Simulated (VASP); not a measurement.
# Cu (Fm-3m) in VASP: notebook

Cu is run at these levels: PBE; tasks: single point, relaxation of cell and atoms.

Program: VASP 6.6.1. These are calculated values, not measurements. Logs are shortened: lines on timing, memory, paths and dates and some standing lists are left out, and cuts for length are marked.

## 1. The cell of the first run

It takes space group Fm-3m (No. 225, cubic). The conventional cell has a = 3.629 Å, b = 3.629 Å, c = 3.629 Å, α = 90.00°, β = 90.00°, γ = 90.00°. Within 3.4 Å of Cu (site symmetry m-3m) lie 12 Cu at 2.57 Å.

## 2. Single point, PBE

Input file INCAR:

```
PREC = Accurate
ENCUT = 600
EDIFF = 1E-6
ISMEAR = 0
SIGMA = 0.1
LREAL = False
LASPH = True
NELM = 120
ALGO = Normal
ISIF = 2
LWAVE = False
LCHARG = True
GGA = PE
LELF = True
LVHAR = True
NBANDS = 12
GGA_COMPAT = False
```

Input file KPOINTS:

```
regular mesh
0
Gamma
  20 20 20
```

Input file POSCAR:

```
Cu
1.0
    0.0000000000      1.8144667724      1.8144667724
    1.8144667724      0.0000000000      1.8144667724
    1.8144667724      1.8144667724      0.0000000000
Cu
1
Direct
    0.0000000000      0.0000000000      0.0000000000
```

Potentials or basis: VASP PAW PBE potentials, release 64 (Cu).

The run is started by

```sh
> cat potpaw_PBE.64/Cu/POTCAR > POTCAR
> mpirun -np 1 vasp_std > vasp.out
```

OUTCAR:

```text
PREC = Accurate
   ENCUT = 600
   EDIFF = 1E-6
   ISMEAR = 0
   LREAL = False
   LASPH = True
   NELM = 120
   ISIF = 2
   GGA = PE

 ion  position               nearest neighbor table
   1  0.000  0.000  0.000-

  LATTYP: Found a face centered cubic cell.
 ALAT       =     3.6289335448

  Lattice vectors:

 A1 = (   0.0000000000,   1.8144667724,   1.8144667724)
 A2 = (   1.8144667724,   0.0000000000,   1.8144667724)
 A3 = (   1.8144667724,   1.8144667724,   0.0000000000)

Analysis of symmetry for initial positions (statically):
=====================================================================
 Subroutine PRICEL returns:
 Original cell was already a primitive cell.

 Routine SETGRP: Setting up the symmetry group for a
 face centered cubic supercell.

 Subroutine GETGRP returns: Found 48 space group operations
 (whereof 48 operations were pure point group operations)
 out of a pool of 48 trial point group operations.

The static configuration has the point symmetry O_h .

Analysis of symmetry for dynamics (positions and initial velocities):
=====================================================================
 Subroutine PRICEL returns:
 Original cell was already a primitive cell.

 Routine SETGRP: Setting up the symmetry group for a
 face centered cubic supercell.

 Subroutine GETGRP returns: Found 48 space group operations
 (whereof 48 operations were pure point group operations)
 out of a pool of 48 trial point group operations.

The dynamic configuration has the point symmetry O_h .

 Subroutine INISYM returns: Found 48 space group operations
 (whereof 48 operations are pure point group operations),
 and found     1 'primitive' translations

----------------------------------------------------------------------------------------

                                     Primitive cell

  volume of cell :      11.9475

  direct lattice vectors                    reciprocal lattice vectors
     0.000000000  1.814466772  1.814466772    -0.275563051  0.275563051  0.275563051
     1.814466772  0.000000000  1.814466772     0.275563051 -0.275563051  0.275563051
     1.814466772  1.814466772  0.000000000     0.275563051  0.275563051 -0.275563051

  length of vectors
     2.566043518  2.566043518  2.566043518     0.477289205  0.477289205  0.477289205

  position of ions in fractional coordinates (direct lattice)
     0.000000000  0.000000000  0.000000000

  ion indices of the primitive-cell ions
   primitive index   ion index
                 1           1

----------------------------------------------------------------------------------------

 KPOINTS: regular mesh

Automatic generation of k-mesh.
 Grid dimensions read from file:
 generate k-points for:   20   20   20

 Generating k-lattice:

  Cartesian coordinates                     Fractional coordinates (reciprocal lattice)
    -0.013778153  0.013778153  0.013778153     0.050000000  0.000000000  0.000000000
     0.013778153 -0.013778153  0.013778153     0.000000000  0.050000000  0.000000000
     0.013778153  0.013778153 -0.013778153     0.000000000  0.000000000  0.050000000

  Length of vectors
     0.023864460  0.023864460  0.023864460

  Shift w.r.t. Gamma in fractional coordinates (k-lattice)
     0.000000000  0.000000000  0.000000000

 Subroutine IBZKPT returns following result:
 ===========================================

 Found    256 irreducible k-points:

 Following reciprocal coordinates:
            Coordinates               Weight
  0.000000  0.000000  0.000000      1.000000
  0.050000  0.000000  0.000000      8.000000
  0.100000  0.000000  0.000000      8.000000
  0.150000  0.000000  0.000000      8.000000
  0.200000  0.000000  0.000000      8.000000
  0.250000  0.000000  0.000000      8.000000
[... 16 lines left out ...]
 -0.400000  0.050000  0.000000     24.000000
 -0.350000  0.050000  0.000000     24.000000
 [... further k-points ...]
   k-points           NKPTS =    256   k-points in BZ     NKDIM =    256   number of bands    NBANDS=     12
   number of dos      NEDOS =    301   number of ions     NIONS =      1
   total plane-waves  NPLWV =  13824
   dimension x,y,z NGX =    24 NGY =   24 NGZ =   24
   dimension x,y,z NGXF=    48 NGYF=   48 NGZF=   48
   ions per type =               1
   NGX,Y,Z   is equivalent  to a cutoff of  15.55, 15.55, 15.55 a.u.
   NGXF,Y,Z  is equivalent  to a cutoff of  31.10, 31.10, 31.10 a.u.
 SYSTEM =  unknown system
   PREC   = accura    normal or accurate (medium, high low for compatibility)
   ISTART =      0    job   : 0-new  1-cont  2-samecut
   ICHARG =      2    charge: 1-file 2-atom 10-const
   ISPIN  =      1    spin polarized calculation?
   LNONCOLLINEAR =      F non collinear calculations
   LSORBIT =      F    spin-orbit coupling
   LASPH  =      T    aspherical Exc in radial PAW
   ENCUT  =  600.0 eV  44.10 Ry    6.64 a.u.   5.13  5.13  5.13*2*pi/ulx,y,z
   NELM   =    120;   NELMIN=  2; NELMDL= -5     # of ELM steps
   EDIFF  = 0.1E-05   stopping-criterion for ELM
   LREAL  =      F    real-space projection
   EDIFFG = 0.1E-04   stopping-criterion for IOM
   NSW    =      0    number of steps for IOM
   IBRION =     -1    ionic relax: 0-MD 1-quasi-New 2-CG
   NFREE  =      0    steps in history (QN), initial steepest desc. (CG)
   ISIF   =      2    stress and relaxation
   ISYM   =      2    0-nonsym 1-usesym 2-fastsym
   POTIM  = 0.5000    time-step for ionic-motion
   TEBEG  =    0.0;   TEEND  =   0.0 temperature during run
   PSTRESS=    0.0 pullay stress
   NELECT =      11.0000    total number of electrons
   NUPDOWN=      -1.0000    fix difference up-down
   EMIN   =  10.00;   EMAX   =-10.00  energy-range for DOS
   EFERMI =   0.00;   METHOD = LEGACY
   ISMEAR =     0;   SIGMA  =   0.10  broadening in eV -4-tet -1-fermi 0-gaus
   EFERMI_NEDOS =   21; number of points for ismear=-14 and -15
   IALGO  =     38    algorithm
   IMIX   =      4    mixing-type and parameters
     AMIX     =   0.40;   BMIX     =  1.00
     AMIX_MAG =   1.60;   BMIX_MAG =  1.00
  volume/ion in A,a.u.               =      11.95        80.63
  Fermi-wavevector in a.u.,A,eV,Ry     =   1.592624  3.009624 34.510533  2.536453
  Thomas-Fermi vector in A             =   2.690981
   LORBIT       =      0    0 simple, 1 ext, 2 COOP (PROOUT), +10 PAW based schemes
   GGA     = PE    functional components
   LHFCALC =     F    Hartree Fock is set to
   AEXX    =    0.0000 exact exchange contribution
   IVDW    =     0    specifies the selected vdW correction
   LEPSILON=     F    determine dielectric tensor
   LRPA    =     F    only Hartree local field effects (RPA)
 non-spin polarized calculation
 Gauss-broadening in eV      SIGMA  =   0.10
  energy-cutoff  :      600.00
  volume of cell :       11.95
 maximum number of plane-waves:       415
 NGX is ok and might be reduce to    24

 number of electron      10.9999998 magnetization

 Free energy of the ion-electron system (eV)
  ---------------------------------------------------
  ext. energy  EPLUGINS =         0.00000000
  ---------------------------------------------------
  free energy    TOTEN  =        -3.72940301 eV

  energy without entropy =       -3.72807059  energy(sigma->0) =       -3.72873680

 E-fermi :   7.4168     XC(G=0): -12.6589

 val. band max:        7.3982454306   @ k =   0.5000   0.2500   0.1000
 cond. band min:       7.4640545718   @ k =   0.5000   0.3500   0.1500
 fundamental gap:      0.0658091413
 Fermi energy:         7.4167942515

 k-point     1 :       0.0000    0.0000    0.0000
  band No.  band energies     occupation
      1      -1.8203      2.00000
      2       4.4529      2.00000
      3       4.4529      2.00000
      4       4.4529      2.00000
      5       5.2604      2.00000
      6       5.2604      2.00000
      7      29.9446      0.00000
      8      32.4999      0.00000
      9      32.4999      0.00000
     10      32.4999      0.00000
     11      34.9831      0.00000
     12      34.9831      0.00000

 k-point     2 :       0.0500    0.0000    0.0000
  band No.  band energies     occupation
      1      -1.7299      2.00000
      2       4.4338      2.00000
      3       4.4701      2.00000
      4       4.4701      2.00000
      5       5.2535      2.00000
      6       5.2535      2.00000
      7      29.4381      0.00000
      8      31.2875      0.00000
      9      32.1945      0.00000
     10      32.1945      0.00000
     11      35.4183      0.00000
     12      35.4183      0.00000

 k-point     3 :       0.1000    0.0000    0.0000
  band No.  band energies     occupation
      1      -1.4609      2.00000
      2       4.3809      2.00000
      3       4.5160      2.00000
      4       4.5160      2.00000
      5       5.2381      2.00000
      6       5.2381      2.00000
      7      27.3937      0.00000
      8      30.6628      0.00000
      9      31.6034      0.00000
     10      31.6034      0.00000
     11      36.3693      0.00000
     12      36.3693      0.00000
[... 286 lines left out ...]
 k-point    23 :      -0.4000    0.0500    0.0000
  band No.  band energies     occupation
      1       2.3192      2.00000
      2       4.4294      2.00000
      3       4.4748      2.00000
      4       5.1731      2.00000
      5       5.6972      2.00000
      6       6.1642      2.00000
      7      12.8150      0.00000
      8      27.1705      0.00000
      9      29.0958      0.00000
     10      29.7060      0.00000
     11      32.6574      0.00000
     12      34.0276      0.00000

 k-point    24 :      -0.3500    0.0500    0.0000
  band No.  band energies     occupation
      1       1.9700      2.00000
      2       4.4790      2.00000
      3       4.5180      2.00000
      4       4.6539      2.00000
      5       5.5706      2.00000
      6       5.8495      2.00000
      7      14.6567      0.00000
      8      27.1041      0.00000
      9      29.5006      0.00000
     10      30.4143      0.00000
     11      32.7440      0.00000
     12      34.4662      0.00000

 [... further k-points ...]

------------------------ aborting loop because EDIFF is reached ----------------------------------------

  FORCE on cell =-STRESS in cart. coord.  units (eV):
  Direction    XX          YY          ZZ          XY          YZ          ZX
  --------------------------------------------------------------------------------------
  -------------------------------------------------------------------------------------
  Total        0.0548123      0.0548123      0.0548123     -0.0000000     -0.0000000     -0.0000000
  in kB        7.3504063      7.3504063      7.3504063     -0.0000000     -0.0000000     -0.0000000
  external PRESSURE =       7.3504063 kB  Pullay stress =       0.0000000 kB

 VOLUME and BASIS-vectors are now :
 -----------------------------------------------------------------------------
  energy-cutoff  :      600.00
  volume of cell :       11.95
      direct lattice vectors                 reciprocal lattice vectors
     0.000000000  1.814466772  1.814466772    -0.275563051  0.275563051  0.275563051
     1.814466772  0.000000000  1.814466772     0.275563051 -0.275563051  0.275563051
     1.814466772  1.814466772  0.000000000     0.275563051  0.275563051 -0.275563051

 POSITION                                       TOTAL-FORCE (eV/Angst)
 -----------------------------------------------------------------------------------
      0.00000      0.00000      0.00000        -0.000000      0.000000      0.000000
 -----------------------------------------------------------------------------------
    total drift:                               -0.000000      0.000000     -0.000000

  FREE ENERGIE OF THE ION-ELECTRON SYSTEM (eV)
  ---------------------------------------------------
  free  energy   TOTEN  =        -3.7294030097 eV

  energy  without entropy=       -3.7280705910  energy(sigma->0) =       -3.72873680
```

It used 41 s of CPU time on 1 thread of Intel Xeon 8481C, on a shared host.

Results:

```
Free energy            : -3.7294 eV
Pressure               : 0.7 GPa
Band gap on the k mesh : zero (an odd number of electrons rules out a gap without spin polarisation)
```

## 3. Relaxation of cell and atoms, PBE

This run uses another cell than the first one, of 11.37 Å³/atom.

Input file INCAR:

```
SYSTEM = Cu
PREC = Accurate ; ENCUT = 600
EDIFF = 1E-7 ; ISMEAR = 0
SIGMA = 0.1 ; LREAL = .False.
LASPH = .True. ; NELM = 120
ALGO = Normal ; ISIF = 3
LWAVE = .False. ; LCHARG = .False.
GGA = PE ; IBRION = 2
NSW = 100 ; EDIFFG = -0.05
GGA_COMPAT = .False. ; NELMIN = 4
```

Input file KPOINTS:

```
Automatic mesh
0
Gamma
  10 10 10
  0 0 0
```

Input file POSCAR:

```
Cu
1.0
    0.0000000000      1.7850000000      1.7850000000
    1.7850000000      0.0000000000      1.7850000000
    1.7850000000      1.7850000000      0.0000000000
Cu
1
Direct
    0.0000000000      0.0000000000      0.0000000000
```

Potentials or basis: VASP PAW PBE potentials, release 64 (Cu).

The run is started by

```sh
> cat potpaw_PBE.64/Cu/POTCAR > POTCAR
> mpirun -np 1 vasp_std > vasp.out
```

Wall time 15 s (1 thread of Intel Xeon (Emerald Rapids), shared host); peak memory 0.13 GiB.

The run converged. Its results:

```yaml
Free_energy: -3.7148 eV
Relaxed_volume: 12.02 Å³/atom
Relaxed_cell: a = 2.571 Å, b = 2.571 Å, c = 2.571 Å, α = 60.00°, β = 60.00°, γ = 60.00°
Space_group_after_relaxing_to_0.1_Å: Fm-3m (No. 225)
Energy_gained_by_relaxing: 16.4 meV/atom
Ionic_steps: 3
Pressure_after_relaxing: 0.0 GPa
Band_gap_on_the_k_mesh: zero (an odd number of electrons rules out a gap without spin polarisation)
```

Step by step:
| step | energy change (eV) | largest force (eV/Å) | pressure (GPa) | volume (Å³) |
| --- | --- | --- | --- | --- |
| 1 | 0.0000 | 0.0000 | 8.62 | 11.37 |
| 2 | -0.0113 | 0.0000 | -4.00 | 12.41 |
| 3 | -0.0164 | 0.0000 | 0.04 | 12.02 |

Final structure:
```cif
data_structure
_symmetry_space_group_name_H-M 'P 1'
_symmetry_Int_Tables_number 1
_cell_length_a 2.5712
_cell_length_b 2.5712
_cell_length_c 2.5712
_cell_angle_alpha 60.000
_cell_angle_beta 60.000
_cell_angle_gamma 60.000
_cell_volume 12.02
loop_
_atom_site_label
_atom_site_type_symbol
_atom_site_fract_x
_atom_site_fract_y
_atom_site_fract_z
_atom_site_occupancy
Cu1 Cu 0.00000 0.00000 0.00000 1
```

Levels at points of the mesh, in eV from the Fermi level:
| k point | band 2 | band 3 | band 4 | band 5 | band 6 | band 7 | band 8 | band 9 |
| --- | --- | --- | --- | --- | --- | --- | --- | --- |
| (0.00, 0.00, 0.00) | -2.87 | -2.87 | -2.87 | -2.07 | -2.07 | 22.56 | 25.07 | 25.07 |
| (0.50, 0.00, 0.00) | -2.90 | -2.90 | -1.52 | -1.52 | -0.85 | 3.77 | 21.06 | 21.90 |
| (0.50, 0.50, 0.00) | -4.22 | -1.53 | -1.38 | -1.38 | 1.62 | 7.10 | 13.05 | 13.05 |

## 4. Relaxation of cell and atoms, PBE

Input file INCAR:

```
PREC = Accurate
ENCUT = 600
EDIFF = 1E-7
ISMEAR = 0
SIGMA = 0.1
LREAL = False
LASPH = True
NELM = 120
ALGO = Normal
ISIF = 3
LWAVE = False
LCHARG = False
GGA = PE
IBRION = 2
NSW = 100
EDIFFG = -0.002
GGA_COMPAT = False
NELMIN = 4
```

Input file KPOINTS:

```
Automatic mesh
0
Gamma
  20 20 20
```

Input file POSCAR:

```
Cu
1.0
    0.0000000000      1.8135739185      1.8135739185
    1.8135739185      0.0000000000      1.8135739185
    1.8135739185      1.8135739185      0.0000000000
Cu
1
Direct
    0.0000000000      0.0000000000      0.0000000000
```

The run is started by

```sh
> cat potpaw_PBE.64/Cu/POTCAR > POTCAR
> mpirun -np 1 vasp_std > vasp.out
```

Run time: 54 s. Hardware: 1 thread of AMD EPYC (Zen 3), shared host; peak memory 0.13 GiB.

The run converged. Its results:

| Quantity | Value |
| --- | --- |
| Free energy | -3.7295 eV |
| Relaxed volume | 12.01 Å³/atom |
| Relaxed cell | a = 2.570 Å, b = 2.570 Å, c = 2.570 Å, α = 60.00°, β = 60.00°, γ = 60.00° |
| Space group after relaxing (to 0.1 Å) | Fm-3m (No. 225) |
| Energy gained by relaxing | 0.2 meV/atom |
| Ionic steps | 3 |
| Pressure after relaxing | 0.0 GPa |
| Band gap on the k mesh | zero (an odd number of electrons rules out a gap without spin polarisation) |

Step by step:
| step | energy change (eV) | largest force (eV/Å) | pressure (GPa) | volume (Å³) |
| --- | --- | --- | --- | --- |
| 1 | 0.0000 | 0.0000 | 0.90 | 11.93 |
| 2 | -0.0002 | 0.0000 | -0.44 | 12.05 |
| 3 | -0.0002 | 0.0000 | 0.02 | 12.01 |

Final structure:
```
Cu
1.0
     0.00000    1.81741    1.81741
     1.81741    0.00000    1.81741
     1.81741    1.81741    0.00000
Cu
1
Direct
  0.00000 0.00000 0.00000
```

Levels at points of the mesh, in eV from the Fermi level:
| k point | band 4 | band 5 | band 6 | band 7 | band 8 | band 9 |
| --- | --- | --- | --- | --- | --- | --- |
| (0.00, 0.00, 0.00) | -2.95 | -2.15 | -2.15 | 22.49 | 25.01 | 25.01 |
| (0.50, 0.00, 0.00) | -1.59 | -1.59 | -0.93 | 3.70 | 20.99 | 21.84 |
| (0.50, 0.50, 0.00) | -1.45 | -1.45 | 1.54 | 7.03 | 12.98 | 12.98 |

## 5. Summary

```csv
task,cell,k mesh,gap on the mesh (eV),pressure (GPa),relaxed volume (Å³/atom)
single point,"a = 2.566 Å, angles 60.0°, 1 atom",20 × 20 × 20,none,0.7,-
relaxation of cell and atoms,"relaxed from a = 2.524 Å, angles 60.0°, 1 atom",10 × 10 × 10,none,0.0,12.02
relaxation of cell and atoms,"relaxed from a = 2.565 Å, angles 60.0°, 1 atom",20 × 20 × 20,none,0.0,12.01
```

Alike in all rows: level PBE; potentials or basis VASP PAW PBE potentials, release 64 (Cu); no spin polarisation; cutoff (eV) 600; smearing gaussian 0.1 eV.

Total energies depend on the potentials used, so only differences within one code and one set of settings carry meaning.

The gap in the log of VASP goes by the Fermi energy; the results here count the filled bands.